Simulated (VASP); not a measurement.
# HfO2 (Fm-3m) in VASP: further runs, part 2 of 2

VASP 6.6.1. The steps go on from the part before.

## (3) Single point, PBE

This run uses another cell than the first one, of 11.04 Å³/atom.

INCAR

```
  PREC = Accurate
  ENCUT = 600
  EDIFF = 1E-6
  ISMEAR = 0
  SIGMA = 0.02
  LREAL = F
  LASPH = T
  NELM = 120
  ALGO = Normal
  ISIF = 2
  LWAVE = F
  LCHARG = T
  GGA = PE
  LELF = T
  LVHAR = T
  NBANDS = 18
  GGA_COMPAT = F
```

KPOINTS

```
Automatic mesh
0
Gamma
  8 8 8
```

POSCAR

```
HfO2
1.0
    0.0000000000      2.5490413403      2.5490413403
    2.5490413403      0.0000000000      2.5490413403
    2.5490413403      2.5490413403      0.0000000000
Hf O
1 2
Direct
    0.0000000000      0.0000000000      0.0000000000
    0.2500000000      0.2500000000      0.2500000000
    0.7500000000      0.7500000000      0.7500000000
```

Potentials or basis: VASP PAW PBE potentials, release 64 (Hf_pv, O).

Started as:

```console
cat potpaw_PBE.64/Hf_pv/POTCAR potpaw_PBE.64/O/POTCAR > POTCAR
mpirun -np 1 vasp_std > vasp.out
```

OUTCAR:

```text
PREC = Accurate
   ENCUT = 600
   EDIFF = 1E-6
   ISMEAR = 0
   LREAL = F
   LASPH = T
   NELM = 120
   ISIF = 2
   GGA = PE

 ion  position               nearest neighbor table
   1  0.000  0.000  0.000-   3 2.21   3 2.21   3 2.21   2 2.21   2 2.21   2 2.21   3 2.21   2 2.21

   2  0.250  0.250  0.250-   1 2.21   1 2.21   1 2.21   1 2.21
   3  0.750  0.750  0.750-   1 2.21   1 2.21   1 2.21   1 2.21

  LATTYP: Found a face centered cubic cell.
 ALAT       =     5.0980826806

  Lattice vectors:

[... 195 lines left out ...]
      6      -1.1050      2.00000
[... 481 lines left out ...]
      5     -12.4259      2.00000
      6      -0.6088      2.00000
[... 10 lines left out ...]
     17      15.0215      0.00000
     18      16.9619      0.00000

 [... further k-points ...]
[... 5 lines left out ...]
  --------------------------------------------------------------------------------------
  -------------------------------------------------------------------------------------
  Total       -0.8133457     -0.8133457     -0.8133457      0.0000000      0.0000000     -0.0000000
  in kB      -39.3391631    -39.3391631    -39.3391631      0.0000000      0.0000000     -0.0000000
  external PRESSURE =     -39.3391631 kB  Pullay stress =       0.0000000 kB

 VOLUME and BASIS-vectors are now :
 -----------------------------------------------------------------------------
  energy-cutoff  :      600.00
  volume of cell :       33.13
      direct lattice vectors                 reciprocal lattice vectors
     0.000000000  2.549041340  2.549041340    -0.196152174  0.196152174  0.196152174
     2.549041340  0.000000000  2.549041340     0.196152174 -0.196152174  0.196152174
     2.549041340  2.549041340  0.000000000     0.196152174  0.196152174 -0.196152174

 POSITION                                       TOTAL-FORCE (eV/Angst)
 -----------------------------------------------------------------------------------
      0.00000      0.00000      0.00000         0.000000      0.000000     -0.000000
      1.27452      1.27452      1.27452         0.000000      0.000000      0.000000
      3.82356      3.82356      3.82356        -0.000000     -0.000000     -0.000000
 -----------------------------------------------------------------------------------
    total drift:                                0.000000     -0.000000      0.000000

  FREE ENERGIE OF THE ION-ELECTRON SYSTEM (eV)
  ---------------------------------------------------
  free  energy   TOTEN  =       -30.2485651218 eV

  energy  without entropy=      -30.2485651218  energy(sigma->0) =      -30.24856512
```

stdout:

```text
POSCAR found type information on POSCAR HfO
 POSCAR found :  2 types and       3 ions
 scaLAPACK will be used
 LDA part: xc-table for (Slater+PW92), standard interpolation
 POSCAR, INCAR and KPOINTS ok, starting setup
 FFT: planning ... GRIDC
 FFT: planning ... GRID_SOFT
 FFT: planning ... GRID
 WAVECAR not read
 entering main loop
```

Wall time 24 s (1 thread of Intel Xeon Platinum 8488C (Sapphire Rapids), shared host); peak memory 0.18 GiB.

What came out:

```yaml
Free_energy: -30.2486 eV
Pressure: -3.9 GPa
Band_gap_on_the_k_mesh: 3.76 eV
```

Levels at points of the mesh, in eV from the valence-band top:
```tsv
k point	band 8	band 9	band 10	band 11	band 12	band 13	band 14	band 15
(0.00, 0.00, 0.00)	-5.24	-0.60	-0.60	-0.60	3.84	3.84	5.71	10.21
(0.50, 0.00, 0.00)	-3.02	-2.69	-1.81	-1.81	4.55	4.55	6.83	9.01
(0.50, 0.50, 0.00)	-3.42	-1.50	-1.50	0.00	3.76	5.42	6.48	8.01
```

Caveat: the cell stands under tension; spin-orbit coupling is left out, which moves the levels of the heavy elements.
